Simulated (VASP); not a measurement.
# SiGe (P6_3mc) in VASP: notebook, part 2 of 2

VASP 6.6.1.

### Step 4. Single point, PBEsol

This run uses another cell than the first one, of 17.25 Å³/atom.

The input, INCAR:

```
SYSTEM = SiGe
PREC = Accurate
ENCUT = 500
EDIFF = 1E-6
ISMEAR = 0
SIGMA = 0.03
LREAL = .False.
LASPH = .True.
NELM = 120
ALGO = Normal
ISIF = 2
LWAVE = .False.
LCHARG = .False.
GGA = PS
NBANDS = 26
GGA_COMPAT = .False.
```

The input, KPOINTS:

```
regular mesh
0
Gamma
  12 12 6
  0 0 0
```

The input, POSCAR:

```
SiGe
1.0
    3.5885491402      0.0000000000      0.0000000000
   -1.7942745701      3.1077747182      0.0000000000
    0.0000000000      0.0000000000      6.1856570766
Si Ge
2 2
Direct
    0.6666666667      0.3333333333      0.8745463420
    0.3333333333      0.6666666667      0.3745463420
    0.6666666667      0.3333333333      0.5004526580
    0.3333333333      0.6666666667      0.0004526580
```

Potentials or basis: VASP PAW PBE potentials, release 64 (Si, Ge_d).

Started as:

```
cat potpaw_PBE.64/Si/POTCAR potpaw_PBE.64/Ge_d/POTCAR > POTCAR
mpirun -np 1 vasp_std > vasp.out
```

OUTCAR:

```text
SYSTEM = SiGe
   PREC = Accurate
   ENCUT = 500
   EDIFF = 1E-6
   ISMEAR = 0
   LREAL = .False.
   LASPH = .True.
   NELM = 120
   ISIF = 2
   GGA = PS

 ion  position               nearest neighbor table
   1  0.667  0.333  0.875-   4 2.21   4 2.21   4 2.21   3 2.31
   2  0.333  0.667  0.375-   3 2.21   3 2.21   3 2.21   4 2.31
   3  0.667  0.333  0.500-   2 2.21   2 2.21   2 2.21   1 2.31
   4  0.333  0.667  0.000-   1 2.21   1 2.21   1 2.21   2 2.31

  LATTYP: Found a hexagonal cell.
 ALAT       =     3.5885491402
 C/A-ratio  =     1.7237208785

  Lattice vectors:

 A1 = (   3.5885491402,   0.0000000000,   0.0000000000)
 A2 = (  -1.7942745701,   3.1077747182,   0.0000000000)
 A3 = (   0.0000000000,   0.0000000000,   6.1856570766)

Analysis of symmetry for initial positions (statically):
=====================================================================
 Subroutine PRICEL returns:
 Original cell was already a primitive cell.

 Routine SETGRP: Setting up the symmetry group for a
 hexagonal supercell.

 Subroutine GETGRP returns: Found 12 space group operations
 (whereof  6 operations were pure point group operations)
 out of a pool of 24 trial point group operations.

The static configuration has the point symmetry C_3v.
 The point group associated with its full space group is C_6v.

Analysis of symmetry for dynamics (positions and initial velocities):
=====================================================================
 Subroutine PRICEL returns:
 Original cell was already a primitive cell.

 Routine SETGRP: Setting up the symmetry group for a
 hexagonal supercell.

 Subroutine GETGRP returns: Found 12 space group operations
 (whereof  6 operations were pure point group operations)
 out of a pool of 24 trial point group operations.
[... 121 lines left out ...]
   ISMEAR =     0;   SIGMA  =   0.03  broadening in eV -4-tet -1-fermi 0-gaus
   EFERMI_NEDOS =   21; number of points for ismear=-14 and -15
   IALGO  =     38    algorithm
   IMIX   =      4    mixing-type and parameters
     AMIX     =   0.40;   BMIX     =  1.00
     AMIX_MAG =   1.60;   BMIX_MAG =  1.00
  volume/ion in A,a.u.               =      17.25       116.38
  Fermi-wavevector in a.u.,A,eV,Ry     =   1.318027  2.490710 23.635968  1.737195
  Thomas-Fermi vector in A             =   2.448026
   LORBIT       =      0    0 simple, 1 ext, 2 COOP (PROOUT), +10 PAW based schemes
   GGA     = PS    functional components
   LHFCALC =     F    Hartree Fock is set to
   AEXX    =    0.0000 exact exchange contribution
   IVDW    =     0    specifies the selected vdW correction
   LEPSILON=     F    determine dielectric tensor
   LRPA    =     F    only Hartree local field effects (RPA)
 non-spin polarized calculation
 Gauss-broadening in eV      SIGMA  =   0.03
  energy-cutoff  :      500.00
  volume of cell :       68.98
 maximum number of plane-waves:      1786
 NGX is ok and might be reduce to    28

 number of electron      36.0000020 magnetization

 Free energy of the ion-electron system (eV)
  ---------------------------------------------------
  ext. energy  EPLUGINS =         0.00000000
  ---------------------------------------------------
  free energy    TOTEN  =       -20.07717836 eV

  energy without entropy =      -20.07717034  energy(sigma->0) =      -20.07717435

 E-fermi :   8.0185     XC(G=0): -10.8132

 val. band max:        7.9730447508   @ k =   0.0000   0.0000   0.0000
 cond. band min:       8.0646461830   @ k =   0.3333   0.3333   0.0000
 fundamental gap:      0.0916014321
 Fermi energy:         8.0185176130

 k-point     1 :       0.0000    0.0000    0.0000
  band No.  band energies     occupation
      1     -16.9307      2.00000
      2     -16.9307      2.00000
      3     -16.9277      2.00000
      4     -16.9268      2.00000
      5     -16.9260      2.00000
      6     -16.9260      2.00000
[... 685 lines left out ...]
     25      15.7250      0.00000
     26      16.1457      0.00000

 [... further k-points ...]

------------------------ aborting loop because EDIFF is reached ----------------------------------------

  FORCE on cell =-STRESS in cart. coord.  units (eV):
  Direction    XX          YY          ZZ          XY          YZ          ZX
  --------------------------------------------------------------------------------------
  -------------------------------------------------------------------------------------
  Total       13.5798021     13.5798021      7.3212350      0.0000000      0.0000000      0.0000000
  in kB      315.3913342    315.3913342    170.0359149      0.0000000      0.0000000      0.0000000
  external PRESSURE =     266.9395278 kB  Pullay stress =       0.0000000 kB

 VOLUME and BASIS-vectors are now :
 -----------------------------------------------------------------------------
  energy-cutoff  :      500.00
  volume of cell :       68.98
      direct lattice vectors                 reciprocal lattice vectors
     3.588549140  0.000000000  0.000000000     0.278664151  0.160886823  0.000000000
    -1.794274570  3.107774718  0.000000000     0.000000000  0.321773645  0.000000000
     0.000000000  0.000000000  6.185657077     0.000000000  0.000000000  0.161664313

 POSITION                                       TOTAL-FORCE (eV/Angst)
 -----------------------------------------------------------------------------------
      1.79427      1.03592      5.40964        -0.000000     -0.000000     -0.956043
     -0.00000      2.07185      2.31682         0.000000      0.000000     -0.956043
      1.79427      1.03592      3.09563        -0.000000      0.000000      0.956043
     -0.00000      2.07185      0.00280         0.000000     -0.000000      0.956043
 -----------------------------------------------------------------------------------
    total drift:                               -0.000000     -0.000000     -0.000871

  FREE ENERGIE OF THE ION-ELECTRON SYSTEM (eV)
  ---------------------------------------------------
  free  energy   TOTEN  =       -20.0771783649 eV

  energy  without entropy=      -20.0771703399  energy(sigma->0) =      -20.07717435
```

Run time: 2.5 min. Hardware: 1 thread of Intel Xeon 8481C, shared host; peak memory 0.25 GiB.

What came out:

```
Free energy            : -20.0772 eV
Pressure               : 26.7 GPa
Largest force          : 0.956 eV/Å
Band gap on the k mesh : 0.09 eV (least direct gap 1.49 eV)
```

Forces in eV/Å, atoms in the order of the input:
```
Si   0.000  0.000 -0.956
Si   0.000  0.000 -0.956
Ge   0.000  0.000  0.956
Ge   0.000  0.000  0.956
```

Stress tensor (GPa, compression positive):
```
31.54  0.00  0.00
 0.00 31.54  0.00
 0.00  0.00 17.00
```

Caveat: the stress differs along the axes, from 17 to 32 GPa; semilocal functionals underestimate gaps, and a narrow one can read as zero; the PAW data sets were made with another functional, which shifts forces and pressure a little. A k mesh can miss the band edges.

### Step 5. The runs side by side

```csv
cell,smearing,gap on the mesh (eV),pressure (GPa),largest force (eV/Å)
"a = 3.745, b = 3.745, c = 5.928 Å, angles 90.0, 90.0, 120.0°, 4 atoms",methfessel-paxton 0.03 eV,none,19.6,0.80
"a = 3.589, b = 3.589, c = 6.959 Å, angles 90.0, 90.0, 120.0°, 4 atoms",gaussian 0.03 eV,none,12.3,1.57
"a = 3.589, b = 3.589, c = 6.186 Å, angles 90.0, 90.0, 120.0°, 4 atoms",gaussian 0.03 eV,0.09,26.7,0.96
```

Alike in all rows: task single point; level PBEsol; potentials or basis VASP PAW PBE potentials, release 64 (Si, Ge_d); no spin polarisation; k mesh 12 × 12 × 6; cutoff (eV) 500.

Caveats: semilocal functionals underestimate gaps, and a narrow one can read as zero; the PAW data sets were made with another functional, which shifts forces and pressure a little; the stress differs along the axes, from 15 to 30 GPa (at least some runs); the stress differs along the axes, from -9 to 23 GPa (at least some runs); the stress differs along the axes, from 17 to 32 GPa (at least some runs).

Absolute energies hang on the potentials; compare differences alone.

The gap in the log of VASP goes by the Fermi energy; the results here count the filled bands.